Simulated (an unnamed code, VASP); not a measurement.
# One calculation of Nb2MoN3, two programs

```
Nb Mo N
1.0
     5.39173    0.00000    0.00000
    -2.69587    4.66938    0.00000
     0.00000    0.00000    2.86056
Nb Mo N
2 1 3
Direct
  0.33333 0.66667 0.00000
  0.66667 0.33333 0.00000
  0.00000 0.00000 0.00000
  0.50000 0.00000 0.50000
  0.50000 0.50000 0.50000
  0.00000 0.50000 0.50000
```

Change from the starting cell: species swapped into the HfCo3B2 type (P6/mmm, No. 191).

Alike in both runs: functional PBE; k mesh 3 × 3 × 4; occupations gaussian, width 0.15 eV; collinear spin.

The unnamed code relaxed the structure, and its values are those at the end. VASP's run is a single point on that final structure, the one shown.

|  | VASP | unnamed code |
| --- | --- | --- |
| version | VASP 6.6.1 | unnamed code |
| potentials or method | VASP PAW PBE potentials, release 64 (Nb_sv, Mo_sv, N) | scalar-relativistic, plane waves, PAW |
| plane-wave cutoff (eV) | 600 | 420 |
| valence electrons in the cell | 55 | 55 |

VASP gave:

- gap on the k mesh at the Fermi level (eV): none
- pressure (GPa): -0.4
- net moment per atom (μB): 0.03
- size of the moment on the site where the two differ most (μB): 0.15

Q: What did the unnamed code give for the same quantities?

A: gap on the k mesh at the Fermi level (eV): none; pressure (GPa): 0.1; net moment per atom (μB): 0.00; size of the moment on the site where the two differ most (μB): 0.00.

Site moments also hang on the region over which each program counts them. A gap of «none» marks a metal or a gap that the smearing closes. The unnamed code's warnings: seeded moment not kept.

The k mesh is coarse, so the values compare programs but aren't converged.

How long it took:

|  | unnamed code | VASP |
| --- | --- | --- |
| wall time | 24 s | not given |
| run on | 1 thread | 1 core |
| processor | Intel Xeon Platinum 8488C (Sapphire Rapids) | Intel Xeon 8259CL |
| launch command | `dft run input.yaml --threads 1 --pin off --max-ram 2560MiB --backend cpu --events-out ev --progress --plain --runs-dir out` | `mpirun -np 1 vasp_std > vasp.out` |

Each run was timed once on a host shared with other jobs, which can slow it. The unnamed code's time covers its whole relaxation, of 6 steps. The unnamed code was a development build. These times show the scale of the cost.
